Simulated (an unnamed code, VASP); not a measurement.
BAs: VASP beside the unnamed code

File INCAR:

```
PREC     = Accurate       # precision mode
ENCUT    = 420            # plane-wave cutoff, eV
EDIFF    = 1E-6           # SCF threshold, eV
ISMEAR   = 0              # smearing method
SIGMA    = 0.04           # smearing width, eV
LREAL    = F              # projectors in reciprocal space
LASPH    = T              # aspherical terms in the spheres
NELM     = 120            # most SCF steps
ALGO     = Normal         # electronic algorithm
ISIF     = 2              # what is computed and relaxed
LWAVE    = F              # write WAVECAR
LCHARG   = F              # write CHGCAR
LDIPOL   = T            
IDIPOL   = 3            
DIPOL    = 0.5 0.5 0.653
GGA      = PE             # functional
IVDW     = 12             # dispersion correction
NBANDS   = 26             # bands
GGA_COMPAT= F            
NELMDL   = -8
```

File KPOINTS:

```
Automatic mesh
0
Gamma
  6 6 1
```

POSCAR

```
BAs
1.0
    0.0000000000      6.8165470362      0.0000000000
   -5.9033028995     -3.4082735181      0.0000000000
    0.0000000000      0.0000000000     20.9800000000
B As
4 4
Direct
    0.1666666667      0.3333333333      0.6531712808
    0.1667527188      0.8333501975      0.6532037728
    0.6666996852      0.3333086276      0.6535141161
    0.6666798123      0.8332632084      0.6531839301
    0.3335451883      0.1661041621      0.6527792813
    0.3333558722      0.6666513017      0.6510577531
    0.8339026212      0.1673498097      0.6527458388
    0.8326578687      0.6664810239      0.6527709791
```

Input for the unnamed code:

```yaml
crystal:
  lattice:
    - [0.0, 6.8165470362, 0.0]
    - [-5.9033028995, -3.4082735181, 0.0]
    - [0.0, 0.0, 20.98]
  atoms:
    - { symbol: B, position: [0.1666666667, 0.3333333333, 0.6531712808] }
    - { symbol: B, position: [0.1667527188, 0.8333501975, 0.6532037728] }
    - { symbol: B, position: [0.6666996852, 0.3333086276, 0.6535141161] }
    - { symbol: B, position: [0.6666798123, 0.8332632084, 0.6531839301] }
    - { symbol: As, position: [0.3335451883, 0.1661041621, 0.6527792813] }
    - { symbol: As, position: [0.3333558722, 0.6666513017, 0.6510577531] }
    - { symbol: As, position: [0.8339026212, 0.1673498097, 0.6527458388] }
    - { symbol: As, position: [0.8326578687, 0.6664810239, 0.6527709791] }
basis:
  ecutwfc: 420
kpoints:
  mp_grid: { grid: [6, 6, 1] }
hamiltonian:
  xc: pbe
  dispersion: d3bj
  pseudopotentials: { kind: paw, paw: { folder: soft_1 } }
scf:
  occupations: { method: gaussian, width: 0.04 }
  n_extra_bands: 8
  max_iter: 160
output:
  forces: true
  eigenvalues: true
efield:
  axis: 3
  dipole_correction: true
```

Alike in both runs: task single point; functional PBE; dispersion D3(BJ); k mesh 6 × 6 × 1; occupations gaussian, width 0.04 eV; no spin polarisation.

```csv
,VASP,unnamed code
version,VASP 6.6.1,unnamed code
potentials or method,"VASP PAW PBE potentials, release 64 (B, As), cutoff 420 eV","scalar-relativistic, plane waves, PAW"
valence electrons in the cell,32,72
```

```tsv
	VASP	unnamed code	unnamed code less VASP
gap on the k mesh at the Fermi level (eV)	0.76	0.77	+0.008
least direct gap on the mesh (eV)	0.76	0.77	+0.008
rms of the force components (eV/Å)	0.049	0.048	-0.0007
```

Atom by atom the forces differ by 0.001 eV/Å (rms over components). VASP's potentials hold 32 valence electrons a cell and the unnamed code's 72, so a difference there can come from the potentials and not from the codes.

Time and hardware:

- unnamed code: 30 s of wall time on 2 threads of an AMD EPYC 7R13 (Zen 3), started by `dft run input.yaml --threads 2 --pin off --max-ram 22528MiB --backend cpu --events-out ev --progress --plain --runs-dir out`.

Each run was timed once on a host shared with other jobs, which can slow it. A run may also have computed things that aren't shown. The unnamed code was a development build.
